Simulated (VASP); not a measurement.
# MgO (Fm-3m) in VASP: single point with PBE+D3(BJ)

Aim: the single point of MgO with PBE+D3(BJ).

All numbers are computed with VASP 6.6.1; they aren't measurements. Logs are shortened: lines on timing, memory, paths and dates and some standing lists are left out, and cuts for length are marked.

## 1. The cell of the first run

It takes space group Fm-3m (No. 225, cubic). The conventional cell has a = 4.208 Å, b = 4.208 Å, c = 4.208 Å, α = 90.00°, β = 90.00°, γ = 90.00°. Mg (site symmetry m-3m) has 6 O at 2.10 Å within 2.8 Å. Within 2.8 Å of O (site symmetry m-3m) lie 6 Mg at 2.10 Å.

## 2. Single point, PBE+D3(BJ)

The input, INCAR:

```
SYSTEM = MgO
ALGO = Normal
EDIFF = 1E-6
ENCUT = 600
GGA = PE
GGA_COMPAT = .FALSE.
ISIF = 2
ISMEAR = 0
IVDW = 12
LASPH = .TRUE.
LCHARG = .FALSE.
LREAL = .FALSE.
LWAVE = .FALSE.
NBANDS = 11
NELM = 120
PREC = Accurate
SIGMA = 0.02
```

The input, KPOINTS:

```
k-points
0
G
  10 10 10
  0 0 0
```

The input, POSCAR:

```
MgO
1.0
    0.0000000000      2.1038567492      2.1038567492
    2.1038567492      0.0000000000      2.1038567492
    2.1038567492      2.1038567492      0.0000000000
Mg O
1 1
Direct
    0.0000000000      0.0000000000      0.0000000000
    0.5000000000      0.5000000000      0.5000000000
```

Potentials or basis: VASP PAW PBE potentials, release 64 (Mg, O).

On the command line:

```console
cat potpaw_PBE.64/Mg/POTCAR potpaw_PBE.64/O/POTCAR > POTCAR
mpirun -np 1 vasp_std > vasp.out
```

OUTCAR:

```text
SYSTEM = MgO
   EDIFF = 1E-6
   ENCUT = 600
   GGA = PE
   ISIF = 2
   ISMEAR = 0
   IVDW = 12
   LASPH = .TRUE.
   LREAL = .FALSE.
   NELM = 120
   PREC = Accurate
 IVDW          = 12

 ion  position               nearest neighbor table
   1  0.000  0.000  0.000-   2 2.10   2 2.10   2 2.10   2 2.10   2 2.10   2 2.10
   2  0.500  0.500  0.500-   1 2.10   1 2.10   1 2.10   1 2.10   1 2.10   1 2.10

  LATTYP: Found a face centered cubic cell.
 ALAT       =     4.2077134984

  Lattice vectors:

 A1 = (   0.0000000000,   2.1038567492,   2.1038567492)
 A2 = (   2.1038567492,   0.0000000000,   2.1038567492)
 A3 = (   2.1038567492,   2.1038567492,   0.0000000000)

Analysis of symmetry for initial positions (statically):
=====================================================================
 Subroutine PRICEL returns:
 Original cell was already a primitive cell.

 Routine SETGRP: Setting up the symmetry group for a
 face centered cubic supercell.

 Subroutine GETGRP returns: Found 48 space group operations
 (whereof 48 operations were pure point group operations)
 out of a pool of 48 trial point group operations.

The static configuration has the point symmetry O_h .

Analysis of symmetry for dynamics (positions and initial velocities):
=====================================================================
 Subroutine PRICEL returns:
 Original cell was already a primitive cell.

 Routine SETGRP: Setting up the symmetry group for a
 face centered cubic supercell.

 Subroutine GETGRP returns: Found 48 space group operations
 (whereof 48 operations were pure point group operations)
 out of a pool of 48 trial point group operations.

The dynamic configuration has the point symmetry O_h .

 Subroutine INISYM returns: Found 48 space group operations
 (whereof 48 operations are pure point group operations),
 and found     1 'primitive' translations

----------------------------------------------------------------------------------------

                                     Primitive cell

  volume of cell :      18.6242

  direct lattice vectors                    reciprocal lattice vectors
     0.000000000  2.103856749  2.103856749    -0.237658767  0.237658767  0.237658767
     2.103856749  0.000000000  2.103856749     0.237658767 -0.237658767  0.237658767
     2.103856749  2.103856749  0.000000000     0.237658767  0.237658767 -0.237658767

  length of vectors
     2.975302748  2.975302748  2.975302748     0.411637059  0.411637059  0.411637059

  position of ions in fractional coordinates (direct lattice)
     0.000000000  0.000000000  0.000000000
     0.500000000  0.500000000  0.500000000

  ion indices of the primitive-cell ions
   primitive index   ion index
                 1           1
                 2           2

----------------------------------------------------------------------------------------

 KPOINTS: k-points

Automatic generation of k-mesh.
 Grid dimensions read from file:
 generate k-points for:   10   10   10

 Generating k-lattice:

  Cartesian coordinates                     Fractional coordinates (reciprocal lattice)
    -0.023765877  0.023765877  0.023765877     0.100000000  0.000000000  0.000000000
     0.023765877 -0.023765877  0.023765877     0.000000000  0.100000000  0.000000000
     0.023765877  0.023765877 -0.023765877     0.000000000  0.000000000  0.100000000

  Length of vectors
     0.041163706  0.041163706  0.041163706

  Shift w.r.t. Gamma in fractional coordinates (k-lattice)
     0.000000000  0.000000000  0.000000000

 Subroutine IBZKPT returns following result:
 ===========================================

 Found     47 irreducible k-points:

 Following reciprocal coordinates:
            Coordinates               Weight
  0.000000  0.000000  0.000000      1.000000
  0.100000  0.000000  0.000000      8.000000
  0.200000  0.000000  0.000000      8.000000
  0.300000  0.000000  0.000000      8.000000
  0.400000  0.000000  0.000000      8.000000
  0.500000  0.000000  0.000000      4.000000
[... 16 lines left out ...]
  0.300000  0.300000  0.000000      6.000000
  0.400000  0.300000  0.000000     24.000000
 [... further k-points ...]
   k-points           NKPTS =     47   k-points in BZ     NKDIM =     47   number of bands    NBANDS=     11
   number of dos      NEDOS =    301   number of ions     NIONS =      2
   total plane-waves  NPLWV =  13824
   dimension x,y,z NGX =    24 NGY =   24 NGZ =   24
   dimension x,y,z NGXF=    48 NGYF=   48 NGZF=   48
   ions per type =               1   1
   NGX,Y,Z   is equivalent  to a cutoff of  13.41, 13.41, 13.41 a.u.
   NGXF,Y,Z  is equivalent  to a cutoff of  26.82, 26.82, 26.82 a.u.
 SYSTEM =  MgO
   PREC   = accura    normal or accurate (medium, high low for compatibility)
   ISTART =      0    job   : 0-new  1-cont  2-samecut
   ICHARG =      2    charge: 1-file 2-atom 10-const
   ISPIN  =      1    spin polarized calculation?
   LNONCOLLINEAR =      F non collinear calculations
   LSORBIT =      F    spin-orbit coupling
   LASPH  =      T    aspherical Exc in radial PAW
   ENCUT  =  600.0 eV  44.10 Ry    6.64 a.u.   5.94  5.94  5.94*2*pi/ulx,y,z
   NELM   =    120;   NELMIN=  2; NELMDL= -5     # of ELM steps
   EDIFF  = 0.1E-05   stopping-criterion for ELM
   LREAL  =      F    real-space projection
   EDIFFG = 0.1E-04   stopping-criterion for IOM
   NSW    =      0    number of steps for IOM
   IBRION =     -1    ionic relax: 0-MD 1-quasi-New 2-CG
   NFREE  =      0    steps in history (QN), initial steepest desc. (CG)
   ISIF   =      2    stress and relaxation
   ISYM   =      2    0-nonsym 1-usesym 2-fastsym
   POTIM  = 0.5000    time-step for ionic-motion
   TEBEG  =    0.0;   TEEND  =   0.0 temperature during run
   PSTRESS=    0.0 pullay stress
   NELECT =       8.0000    total number of electrons
   NUPDOWN=      -1.0000    fix difference up-down
   EMIN   =  10.00;   EMAX   =-10.00  energy-range for DOS
   EFERMI =   0.00;   METHOD = LEGACY
   ISMEAR =     0;   SIGMA  =   0.02  broadening in eV -4-tet -1-fermi 0-gaus
   EFERMI_NEDOS =   21; number of points for ismear=-14 and -15
   IALGO  =     38    algorithm
   IMIX   =      4    mixing-type and parameters
     AMIX     =   0.40;   BMIX     =  1.00
     AMIX_MAG =   1.60;   BMIX_MAG =  1.00
  volume/ion in A,a.u.               =       9.31        62.84
  Fermi-wavevector in a.u.,A,eV,Ry     =   1.235223  2.334233 20.759437  1.525776
  Thomas-Fermi vector in A             =   2.369881
   LORBIT       =      0    0 simple, 1 ext, 2 COOP (PROOUT), +10 PAW based schemes
   GGA     = PE    functional components
   LHFCALC =     F    Hartree Fock is set to
   AEXX    =    0.0000 exact exchange contribution
   IVDW    =    12    specifies the selected vdW correction
   LEPSILON=     F    determine dielectric tensor
   LRPA    =     F    only Hartree local field effects (RPA)
 non-spin polarized calculation
 Gauss-broadening in eV      SIGMA  =   0.02
  energy-cutoff  :      600.00
  volume of cell :       18.62
 maximum number of plane-waves:       636
   NGX = 11   NGY = 11   NGZ = 11

 number of electron       8.0000005 magnetization

 Free energy of the ion-electron system (eV)
  ---------------------------------------------------
  ext. energy  EPLUGINS =         0.00000000
  ---------------------------------------------------
  free energy    TOTEN  =       -11.90734744 eV

  energy without entropy =      -11.90734744  energy(sigma->0) =      -11.90734744

 E-fermi :   3.3508     XC(G=0): -11.0929

 val. band max:        3.2082658053   @ k =   0.0000   0.0000   0.0000
 cond. band min:       7.9662383617   @ k =   0.0000   0.0000   0.0000
 fundamental gap:      4.7579725564
 Fermi energy:         3.3507660780

 k-point     1 :       0.0000    0.0000    0.0000
  band No.  band energies     occupation
      1     -14.0701      2.00000
      2       3.2083      2.00000
      3       3.2083      2.00000
      4       3.2083      2.00000
      5       7.9662      0.00000
      6      19.0281      0.00000
      7      19.0281      0.00000
      8      19.0281      0.00000
      9      22.9518      0.00000
     10      24.7309      0.00000
     11      24.7309      0.00000

 k-point     2 :       0.1000    0.0000    0.0000
  band No.  band energies     occupation
      1     -13.9640      2.00000
      2       2.5560      2.00000
      3       3.1403      2.00000
      4       3.1403      2.00000
      5       8.5945      0.00000
      6      17.7775      0.00000
      7      19.2693      0.00000
      8      19.2693      0.00000
      9      24.0073      0.00000
     10      24.0073      0.00000
     11      24.6147      0.00000

 k-point     3 :       0.2000    0.0000    0.0000
  band No.  band energies     occupation
      1     -13.6720      2.00000
      2       1.2323      2.00000
      3       2.9683      2.00000
      4       2.9683      2.00000
      5       9.7904      0.00000
      6      16.2655      0.00000
      7      19.7571      0.00000
      8      19.7571      0.00000
      9      23.3167      0.00000
     10      23.3167      0.00000
     11      25.5245      0.00000

 k-point     4 :       0.3000    0.0000    0.0000
  band No.  band energies     occupation
      1     -13.2775      2.00000
      2      -0.0933      2.00000
      3       2.7662      2.00000
      4       2.7662      2.00000
      5      10.7245      0.00000
      6      15.5834      0.00000
      7      19.8783      0.00000
      8      19.8783      0.00000
      9      23.7614      0.00000
     10      23.7614      0.00000
     11      24.9098      0.00000
[... 239 lines left out ...]
 k-point    22 :      -0.2000    0.2000    0.0000
  band No.  band energies     occupation
      1     -13.1604      2.00000
      2       0.1045      2.00000
      3       1.8678      2.00000
      4       2.7623      2.00000
      5      11.6846      0.00000
      6      15.1329      0.00000
      7      18.3561      0.00000
      8      21.0420      0.00000
      9      21.7113      0.00000
     10      24.6105      0.00000
     11      28.1008      0.00000

 k-point    23 :       0.3000    0.3000    0.0000
  band No.  band energies     occupation
      1     -13.0745      2.00000
      2       0.0496      2.00000
      3       2.2683      2.00000
      4       2.2683      2.00000
      5      12.0943      0.00000
      6      13.6502      0.00000
      7      17.6741      0.00000
      8      21.1838      0.00000
      9      21.1838      0.00000
     10      27.3900      0.00000
     11      30.6516      0.00000

 k-point    24 :       0.4000    0.3000    0.0000
  band No.  band energies     occupation
      1     -12.8258      2.00000
      2      -0.3766      2.00000
      3       1.9011      2.00000
      4       2.1206      2.00000
      5      12.8116      0.00000
      6      13.4010      0.00000
      7      16.8449      0.00000
      8      21.4286      0.00000
      9      21.6354      0.00000
     10      28.1356      0.00000
     11      30.2488      0.00000

 [... further k-points ...]

------------------------ aborting loop because EDIFF is reached ----------------------------------------

 Edisp (eV)   -0.58809

 E8    (eV) :    -0.2303

  FORCE on cell =-STRESS in cart. coord.  units (eV):
  Direction    XX          YY          ZZ          XY          YZ          ZX
  --------------------------------------------------------------------------------------
  -------------------------------------------------------------------------------------
  Total      -0.11514    -0.11514    -0.11514     0.00000     0.00000     0.00000
  in kB      -9.90504    -9.90504    -9.90504     0.00000     0.00000     0.00000
  external pressure =       -9.91 kB  Pullay stress =        0.00 kB

 VOLUME and BASIS-vectors are now :
 -----------------------------------------------------------------------------
  energy-cutoff  :      600.00
  volume of cell :       18.62
      direct lattice vectors                 reciprocal lattice vectors
     0.000000000  2.103856749  2.103856749    -0.237658767  0.237658767  0.237658767
     2.103856749  0.000000000  2.103856749     0.237658767 -0.237658767  0.237658767
     2.103856749  2.103856749  0.000000000     0.237658767  0.237658767 -0.237658767

 POSITION                                       TOTAL-FORCE (eV/Angst)
 -----------------------------------------------------------------------------------
      0.00000      0.00000      0.00000        -0.000000     -0.000000      0.000000
      2.10386      2.10386      2.10386         0.000000      0.000000      0.000000
 -----------------------------------------------------------------------------------
    total drift:                               -0.000000     -0.000000      0.000000

  FREE ENERGIE OF THE ION-ELECTRON SYSTEM (eV)
  ---------------------------------------------------
  free  energy   TOTEN  =       -12.4954363179 eV

  energy  without entropy=      -12.4954363179  energy(sigma->0) =      -12.49543632
```

Wall time 5.3 s (1 thread of Intel Xeon 8481C, shared host); peak memory 0.15 GiB.

Results:

```
Free energy                : -12.4954 eV
Pressure                   : -1.0 GPa
Band gap on the k mesh     : 4.76 eV
Dispersion energy per atom : -0.294 eV
```
